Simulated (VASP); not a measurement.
# BAs (F-43m) in VASP: notebook, part 2 of 2

VASP 6.6.1.

**5. Single point, PBE**

File INCAR:

```
PREC     = Accurate       # precision mode
ENCUT    = 500            # plane-wave cutoff, eV
EDIFF    = 1E-6           # SCF threshold, eV
ISMEAR   = 0              # smearing method
SIGMA    = 0.01           # smearing width, eV
LREAL    = F              # projectors in reciprocal space
LASPH    = T              # aspherical terms in the spheres
NELM     = 120            # most SCF steps
ALGO     = Normal         # electronic algorithm
ISIF     = 2              # what is computed and relaxed
LWAVE    = F              # write WAVECAR
LCHARG   = F              # write CHGCAR
GGA      = PE             # functional
NBANDS   = 11             # bands
GGA_COMPAT= F
```

File KPOINTS:

```
regular mesh
0
Gamma
  6 6 6
```

File POSCAR:

```
BAs
1.0
    0.0000000000      2.3918698977      2.3918698977
    2.3918698977      0.0000000000      2.3918698977
    2.3918698977      2.3918698977      0.0000000000
B As
1 1
Direct
    0.0000000000      0.0000000000      0.0000000000
    0.2500000000      0.2500000000      0.2500000000
```

Potentials or basis: VASP PAW PBE potentials, release 64 (B, As).

On the command line:

```sh
$ cat potpaw_PBE.64/B/POTCAR potpaw_PBE.64/As/POTCAR > POTCAR
$ mpirun -np 1 vasp_std > vasp.out
```

OUTCAR:

```text
PREC = Accurate
   ENCUT = 500
   EDIFF = 1E-6
   ISMEAR = 0
   LREAL = F
   LASPH = T
   NELM = 120
   ISIF = 2
   GGA = PE

 ion  position               nearest neighbor table
   1  0.000  0.000  0.000-   2 2.07   2 2.07   2 2.07   2 2.07
   2  0.250  0.250  0.250-   1 2.07   1 2.07   1 2.07   1 2.07

  LATTYP: Found a face centered cubic cell.
 ALAT       =     4.7837397954

  Lattice vectors:

 A1 = (   0.0000000000,   2.3918698977,   2.3918698977)
 A2 = (   2.3918698977,   0.0000000000,   2.3918698977)
 A3 = (   2.3918698977,   2.3918698977,   0.0000000000)

Analysis of symmetry for initial positions (statically):
=====================================================================
 Subroutine PRICEL returns:
 Original cell was already a primitive cell.

 Routine SETGRP: Setting up the symmetry group for a
 face centered cubic supercell.

 Subroutine GETGRP returns: Found 24 space group operations
 (whereof 24 operations were pure point group operations)
 out of a pool of 48 trial point group operations.

The static configuration has the point symmetry T_d .

Analysis of symmetry for dynamics (positions and initial velocities):
=====================================================================
 Subroutine PRICEL returns:
 Original cell was already a primitive cell.

 Routine SETGRP: Setting up the symmetry group for a
 face centered cubic supercell.

 Subroutine GETGRP returns: Found 24 space group operations
 (whereof 24 operations were pure point group operations)
 out of a pool of 48 trial point group operations.

The dynamic configuration has the point symmetry T_d .

 Subroutine INISYM returns: Found 24 space group operations
 (whereof 24 operations are pure point group operations),
 and found     1 'primitive' translations

----------------------------------------------------------------------------------------

                                     Primitive cell

  volume of cell :      27.3680

  direct lattice vectors                    reciprocal lattice vectors
     0.000000000  2.391869898  2.391869898    -0.209041470  0.209041470  0.209041470
     2.391869898  0.000000000  2.391869898     0.209041470 -0.209041470  0.209041470
     2.391869898  2.391869898  0.000000000     0.209041470  0.209041470 -0.209041470

  length of vectors
     3.382614849  3.382614849  3.382614849     0.362070447  0.362070447  0.362070447

  position of ions in fractional coordinates (direct lattice)
     0.000000000  0.000000000  0.000000000
     0.250000000  0.250000000  0.250000000

  ion indices of the primitive-cell ions
   primitive index   ion index
                 1           1
                 2           2

----------------------------------------------------------------------------------------

 KPOINTS: regular mesh

Automatic generation of k-mesh.
 Grid dimensions read from file:
 generate k-points for:    6    6    6

 Generating k-lattice:

  Cartesian coordinates                     Fractional coordinates (reciprocal lattice)
    -0.034840245  0.034840245  0.034840245     0.166666667  0.000000000  0.000000000
     0.034840245 -0.034840245  0.034840245     0.000000000  0.166666667  0.000000000
     0.034840245  0.034840245 -0.034840245     0.000000000  0.000000000  0.166666667

  Length of vectors
     0.060345075  0.060345075  0.060345075

  Shift w.r.t. Gamma in fractional coordinates (k-lattice)
     0.000000000  0.000000000  0.000000000

 Subroutine IBZKPT returns following result:
 ===========================================

 Found     16 irreducible k-points:

 Following reciprocal coordinates:
            Coordinates               Weight
  0.000000  0.000000  0.000000      1.000000
  0.166667  0.000000  0.000000      8.000000
  0.333333  0.000000  0.000000      8.000000
  0.500000  0.000000  0.000000      4.000000
  0.166667  0.166667  0.000000      6.000000
  0.333333  0.166667  0.000000     24.000000
[... 8 lines left out ...]
 -0.333333  0.333333  0.166667     24.000000
 -0.333333  0.500000  0.166667     12.000000
   k-points           NKPTS =     16   k-points in BZ     NKDIM =     16   number of bands    NBANDS=     11
   number of dos      NEDOS =    301   number of ions     NIONS =      2
   total plane-waves  NPLWV =  21952
   dimension x,y,z NGX =    28 NGY =   28 NGZ =   28
   dimension x,y,z NGXF=    56 NGYF=   56 NGZF=   56
   ions per type =               1   1
   NGX,Y,Z   is equivalent  to a cutoff of  13.76, 13.76, 13.76 a.u.
   NGXF,Y,Z  is equivalent  to a cutoff of  27.52, 27.52, 27.52 a.u.
 SYSTEM =  unknown system
   PREC   = accura    normal or accurate (medium, high low for compatibility)
   ISTART =      0    job   : 0-new  1-cont  2-samecut
   ICHARG =      2    charge: 1-file 2-atom 10-const
   ISPIN  =      1    spin polarized calculation?
   LNONCOLLINEAR =      F non collinear calculations
   LSORBIT =      F    spin-orbit coupling
   LASPH  =      T    aspherical Exc in radial PAW
   ENCUT  =  500.0 eV  36.75 Ry    6.06 a.u.   6.17  6.17  6.17*2*pi/ulx,y,z
   NELM   =    120;   NELMIN=  2; NELMDL= -5     # of ELM steps
   EDIFF  = 0.1E-05   stopping-criterion for ELM
   LREAL  =      F    real-space projection
   EDIFFG = 0.1E-04   stopping-criterion for IOM
   NSW    =      0    number of steps for IOM
   IBRION =     -1    ionic relax: 0-MD 1-quasi-New 2-CG
   NFREE  =      0    steps in history (QN), initial steepest desc. (CG)
   ISIF   =      2    stress and relaxation
   ISYM   =      2    0-nonsym 1-usesym 2-fastsym
   POTIM  = 0.5000    time-step for ionic-motion
   TEBEG  =    0.0;   TEEND  =   0.0 temperature during run
   PSTRESS=    0.0 pullay stress
   NELECT =       8.0000    total number of electrons
   NUPDOWN=      -1.0000    fix difference up-down
   EMIN   =  10.00;   EMAX   =-10.00  energy-range for DOS
   EFERMI =   0.00;   METHOD = LEGACY
   ISMEAR =     0;   SIGMA  =   0.01  broadening in eV -4-tet -1-fermi 0-gaus
   EFERMI_NEDOS =   21; number of points for ismear=-14 and -15
   IALGO  =     38    algorithm
   IMIX   =      4    mixing-type and parameters
     AMIX     =   0.40;   BMIX     =  1.00
     AMIX_MAG =   1.60;   BMIX_MAG =  1.00
  volume/ion in A,a.u.               =      13.68        92.34
  Fermi-wavevector in a.u.,A,eV,Ry     =   1.086486  2.053160 16.061008  1.180451
  Thomas-Fermi vector in A             =   2.222623
   LORBIT       =      0    0 simple, 1 ext, 2 COOP (PROOUT), +10 PAW based schemes
   GGA     = PE    functional components
   LHFCALC =     F    Hartree Fock is set to
   AEXX    =    0.0000 exact exchange contribution
   IVDW    =     0    specifies the selected vdW correction
   LEPSILON=     F    determine dielectric tensor
   LRPA    =     F    only Hartree local field effects (RPA)
 non-spin polarized calculation
 Gauss-broadening in eV      SIGMA  =   0.01
  energy-cutoff  :      500.00
  volume of cell :       27.37
 maximum number of plane-waves:       725
 NGX is ok and might be reduce to    28

 number of electron       8.0000000 magnetization

 Free energy of the ion-electron system (eV)
  ---------------------------------------------------
  ext. energy  EPLUGINS =         0.00000000
  ---------------------------------------------------
  free energy    TOTEN  =       -11.38967067 eV

  energy without entropy =      -11.38967067  energy(sigma->0) =      -11.38967067

 E-fermi :   6.1352     XC(G=0): -10.5627

 val. band max:        6.0858698077   @ k =   0.0000   0.0000   0.0000
 cond. band min:       7.3619319438   @ k =   0.3333   0.3333   0.0000
 fundamental gap:      1.2760621361
 Fermi energy:         6.1352310091

 k-point     1 :       0.0000    0.0000    0.0000
  band No.  band energies     occupation
      1      -9.2787      2.00000
      2       6.0859      2.00000
      3       6.0859      2.00000
      4       6.0859      2.00000
      5       9.3545      0.00000
      6       9.3545      0.00000
      7       9.3545      0.00000
      8      10.7194      0.00000
      9      15.6471      0.00000
     10      19.0152      0.00000
     11      19.0152      0.00000
[... 197 lines left out ...]
 k-point    16 :      -0.3333    0.5000    0.1667
  band No.  band energies     occupation
      1      -4.9934      2.00000
      2      -2.1019      2.00000
      3       0.9535      2.00000
      4       1.1486      2.00000
      5       9.8542      0.00000
      6      10.0646      0.00000
      7      14.7034      0.00000
      8      14.9488      0.00000
      9      18.3581      0.00000
     10      21.6917      0.00000
     11      21.8842      0.00000

------------------------ aborting loop because EDIFF is reached ----------------------------------------

  FORCE on cell =-STRESS in cart. coord.  units (eV):
  Direction    XX          YY          ZZ          XY          YZ          ZX
  --------------------------------------------------------------------------------------
  -------------------------------------------------------------------------------------
  Total        0.4873814      0.4873814      0.4873814     -0.0000000      0.0000000     -0.0000000
  in kB       28.5323064     28.5323064     28.5323064     -0.0000000      0.0000000     -0.0000000
  external PRESSURE =      28.5323064 kB  Pullay stress =       0.0000000 kB

 VOLUME and BASIS-vectors are now :
 -----------------------------------------------------------------------------
  energy-cutoff  :      500.00
  volume of cell :       27.37
      direct lattice vectors                 reciprocal lattice vectors
     0.000000000  2.391869898  2.391869898    -0.209041470  0.209041470  0.209041470
     2.391869898  0.000000000  2.391869898     0.209041470 -0.209041470  0.209041470
     2.391869898  2.391869898  0.000000000     0.209041470  0.209041470 -0.209041470

 POSITION                                       TOTAL-FORCE (eV/Angst)
 -----------------------------------------------------------------------------------
      0.00000      0.00000      0.00000        -0.000000     -0.000000     -0.000000
      1.19593      1.19593      1.19593         0.000000      0.000000      0.000000
 -----------------------------------------------------------------------------------
    total drift:                               -0.000000     -0.000000     -0.000000

  FREE ENERGIE OF THE ION-ELECTRON SYSTEM (eV)
  ---------------------------------------------------
  free  energy   TOTEN  =       -11.3896706679 eV

  energy  without entropy=      -11.3896706679  energy(sigma->0) =      -11.38967067
```

Wall time 6.5 s (1 thread of Intel Xeon 8481C, shared host); peak memory 0.15 GiB.

Results:

```
Free energy            : -11.3897 eV
Pressure               : 2.9 GPa
Band gap on the k mesh : 1.28 eV (least direct gap 3.27 eV)
```

**6. Single point, PBE+D4**

File INCAR:

```
SYSTEM = BAs
  PREC = Accurate
  ENCUT = 500
  EDIFF = 1E-6
  ISMEAR = 0
  SIGMA = 0.01
  LREAL = .False.
  LASPH = .True.
  NELM = 120
  ALGO = Normal
  ISIF = 2
  LWAVE = .False.
  LCHARG = .False.
  GGA = PE
  IVDW = 13
  NBANDS = 11
  GGA_COMPAT = .False.
```

File KPOINTS:

```
regular mesh
0
Gamma
  6 6 6
  0 0 0
```

POSCAR is that of step 5.

Potentials or basis: VASP PAW PBE potentials, release 64 (B, As).

On the command line:

```sh
$ cat potpaw_PBE.64/B/POTCAR potpaw_PBE.64/As/POTCAR > POTCAR
$ mpirun -np 1 vasp_std > vasp.out
```

It took 6.9 s on 1 thread of Intel Xeon 8481C, shared host; peak memory 0.15 GiB.

It converged, with:

```yaml
Free_energy: -12.1378 eV
Pressure: -1.5 GPa
Band_gap_on_the_k_mesh: 1.28 eV (least direct gap 3.27 eV)
Dispersion_energy_per_atom: -0.374 eV
```

Levels at points of the mesh, in eV from the valence-band top:
```
           k point  band 1  band 2  band 3  band 4  band 5  band 6  band 7  band 8
(0.00, 0.00, 0.00)  -15.36    0.00    0.00    0.00    3.27    3.27    3.27    4.63
(0.50, 0.00, 0.00)  -12.51   -8.76   -1.82   -1.82    2.67    4.77    4.77    8.86
(0.50, 0.50, 0.00)  -11.20   -8.51   -4.06   -4.06    1.43    1.44   11.33   11.33
```

**7. The runs side by side**

```csv
level,k mesh,cutoff (eV),smearing,grid for exact exchange (PRECFOCK),share of exact exchange,screening parameter,gap on the mesh (eV),pressure (GPa)
PBE,6 × 6 × 6,500,methfessel-paxton 0.18 eV,-,-,-,1.28,2.9
PBE,6 × 6 × 6,500,fermi-dirac 0.05 eV,-,-,-,1.28,2.9
HSE06,4 × 4 × 4,420,gaussian 0.01 eV,Normal,0.25,0.2079 1/Å,2.12,-0.6
PBE,6 × 6 × 6,500,gaussian 0.01 eV,-,-,-,1.28,2.9
PBE+D4,6 × 6 × 6,500,gaussian 0.01 eV,-,-,-,1.28,-1.5
```

Alike in all rows: task single point; potentials or basis VASP PAW PBE potentials, release 64 (B, As); no spin polarisation; cell as given.

Caveats: some runs use coarse meshes; the PAW data sets were made with another functional, which shifts forces and pressure a little (at least some runs).

Total energies depend on the potentials used, so only differences within one code and one set of settings carry meaning.
